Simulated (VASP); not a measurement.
A run of VASP 6.6.1 is set up as follows.

INCAR

```
SYSTEM = Si
  ALGO = Normal
  EDIFF = 1E-6
  ENCUT = 520
  GGA = PS
  ISIF = 2
  ISMEAR = 0
  LASPH = .True.
  LCHARG = .False.
  LREAL = .False.
  LWAVE = .False.
  NBANDS = 16
  NELM = 60
  PREC = Accurate
  SIGMA = 0.03
```

KPOINTS

```
k-points
0
Gamma
  12 12 12
  0 0 0
```

File POSCAR:

```
Si
1.0
   -3.4124672615      3.4124672615      1.8185038036
    3.4124672615     -3.4124672615      1.8185038036
    3.4124672615      3.4124672615     -1.8185038036
Si
4
Direct
    0.1787304307      0.1787304307      0.3574608614
    0.8212695693      0.8212695693      0.6425391386
    0.1787304307      0.8212695693      0.0000000000
    0.8212695693      0.1787304307      0.0000000000
```

Potentials or basis: VASP PAW PBE potentials, release 64 (Si).

Launch:

```bash
$ cat potpaw_PBE.64/Si/POTCAR > POTCAR
$ mpirun -np 1 vasp_std > vasp.out
```

Q: Estimate the band gap on the k mesh.

A: Zero (bands 8 and 9 overlap by 0.11 eV).

Q: Predict the largest force.

A: 0.882 eV/Å.

Q: Predict the pressure.

A: 0.9 GPa.

Stress tensor (GPa, compression positive):
```
-3.92  0.00  0.00
 0.00 -3.92  0.00
 0.00  0.00 10.61
```

Caveat: the stress differs along the axes, from -4 to 11 GPa; semilocal functionals underestimate gaps, and a narrow one can read as zero; the PAW data sets were made with another functional, which shifts forces and pressure a little.

Time and hardware: the PBEsol single point behind this (4 atoms in its input) needed 5.9 min (wall time) on one MPI rank of Intel Xeon 8259CL. The host was shared with other jobs, which can slow a run.
